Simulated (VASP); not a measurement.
Set up this calculation in VASP 6.6.1, as the native input.

```
Task                   : single point
Functional             : PBE
Potentials or basis    : VASP PAW PBE potentials, release 64 (Ga_d, P, As)
Cutoff                 : 400 eV
k mesh                 : 6 × 6 × 4
Occupations            : gaussian, width 0.03 eV
Spin                   : no spin polarisation
Dipole correction      : no
Further INCAR settings : ALGO = Normal; EDIFF = 1e-06; NBANDS = 46
```

The structure of Ga2AsP lies in POSCAR:

```
Ga2AsP
1.0
    4.0629736022      0.0000000000      0.0000000000
    0.0000000000      5.7459123564      0.0000000000
    0.0000000000      0.0000000000      7.8791965064
Ga P As
4 2 2
Direct
    0.0000000000      0.0100962465      0.0033343328
    0.5000000000      0.5100962465      0.2396879892
    0.0000000000     -0.0068478509      0.4891956323
    0.5000000000      0.4931521491      0.7538266897
    0.5000000000      0.2487263220      0.0007949416
    0.0000000000      0.7487263220      0.2422273804
    0.5000000000      0.2480252824      0.4928217327
    0.0000000000      0.7480252824      0.7502005893
```

The input as run:

INCAR

```
PREC = Accurate
ENCUT = 400
EDIFF = 1E-6
ISMEAR = 0
SIGMA = 0.03
LREAL = F
LASPH = T
NELM = 120
ALGO = Normal
ISIF = 2
LWAVE = F
LCHARG = F
GGA = PE
NBANDS = 46
GGA_COMPAT = F
```

KPOINTS

```
regular mesh
0
Gamma
  6 6 4
```

Potentials or basis: VASP PAW PBE potentials, release 64 (Ga_d, P, As).

Run with:

```bash
$ cat potpaw_PBE.64/Ga_d/POTCAR potpaw_PBE.64/P/POTCAR potpaw_PBE.64/As/POTCAR > POTCAR
$ mpirun -np 1 vasp_std > vasp.out
```

It gave:

```json
{
  "Pressure": "-2.2 GPa",
  "Largest force": "0.011 eV/Å",
  "Band gap on the k mesh": "0.45 eV"
}
```

Caveat: semilocal functionals underestimate gaps, and a narrow one can read as zero.

Run time: 6.2 min on 1 thread of Oxide Virtual Turin-like Processor (shared host), peak memory 0.34 GiB.
